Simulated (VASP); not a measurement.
# GaP: single point with r2SCAN

Crystal: GaP.

```xyz
2
Lattice="0.0000 2.7790 2.7790 2.7790 0.0000 2.7790 2.7790 2.7790 0.0000" Properties=species:S:1:pos:R:3 pbc="T T T"
Ga    0.0000    0.0000    0.0000
P     1.3895    1.3895    1.3895
```

```
Program             : VASP 6.6.1
Task                : single point
Functional          : r2SCAN
Potentials or basis : VASP PAW PBE potentials, release 64 (Ga_d, P)
Cutoff              : 550 eV
k mesh              : 8 × 8 × 8
Occupations         : gaussian, width 0.02 eV
Spin                : no spin polarisation
```

```json
{
 "Pressure": "-4.6 GPa",
 "Band gap on the k mesh": "1.83 eV"
}
```

Levels at points of the mesh, in eV from the valence-band top:
```
           k point  band 5  band 6  band 7  band 8  band 9  band 10  band 11  band 12  band 13  band 14
(0.00, 0.00, 0.00)  -14.81  -12.58    0.00    0.00    0.00     1.83     4.20     4.20     4.20     9.17
(0.50, 0.00, 0.00)  -14.80  -10.61   -6.51   -1.08   -1.08     1.85     5.07     5.07     8.69    11.20
(0.50, 0.50, 0.00)  -14.79   -9.76   -6.68   -2.59   -2.59     2.03     2.14    10.89    10.89    11.45
```

It took 68 s on 1 thread of Intel(R) Xeon(R) Processor (Emerald Rapids) (shared host), peak memory 0.18 GiB.

Caveat: the cell stands under tension; the PAW data sets were made with another functional, which shifts forces and pressure a little. r2SCAN opens gaps a little over a GGA but as a rule still falls short of measured ones.
